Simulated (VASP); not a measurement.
Set up this calculation in VASP 6.6.1, as the native input.

```yaml
Task: single point
Functional: LDA
Potentials_or_basis: VASP PAW LDA potentials, release 64 (B)
Cutoff: 500 eV
k_mesh: 16 × 16 × 16
Occupations: fermi-dirac, width 0.08 eV
Spin: no spin polarisation
Dipole_correction: no
Further_INCAR_settings: ALGO = Normal; EDIFF = 1e-06; NBANDS = 8
```

The structure of B lies in POSCAR:

```
B
1.0
    0.0000000000      1.4130573554      1.4130573554
    1.4130573554      0.0000000000      1.4130573554
    1.4130573554      1.4130573554      0.0000000000
B
1
Direct
    0.0000000000      0.0000000000      0.0000000000
```

This cell differs from its parent crystal: functional lda, volume scaled by 0.96.

One way to write it, as run:

INCAR

```
SYSTEM = B
ALGO = Normal
EDIFF = 1E-6
ENCUT = 500
GGA = CA
GGA_COMPAT = .FALSE.
ISIF = 2
ISMEAR = -1
LASPH = .TRUE.
LCHARG = .TRUE.
LELF = .TRUE.
LREAL = .FALSE.
LVHAR = .TRUE.
LWAVE = .FALSE.
NBANDS = 8
NELM = 120
PREC = Accurate
SIGMA = 0.08
```

KPOINTS

```
k-points
0
G
  16 16 16
  0 0 0
```

Potentials or basis: VASP PAW LDA potentials, release 64 (B).

Run with:

```bash
$ cat potpaw_LDA.64/B/POTCAR > POTCAR
$ mpirun -np 1 vasp_std > vasp.out
```

Results of the run:

| Quantity | Value |
| --- | --- |
| Pressure | 2.9 GPa |

Run time: 6.5 s on 1 thread of Intel Xeon 8259CL, with other jobs on the host, peak memory 0.11 GiB.
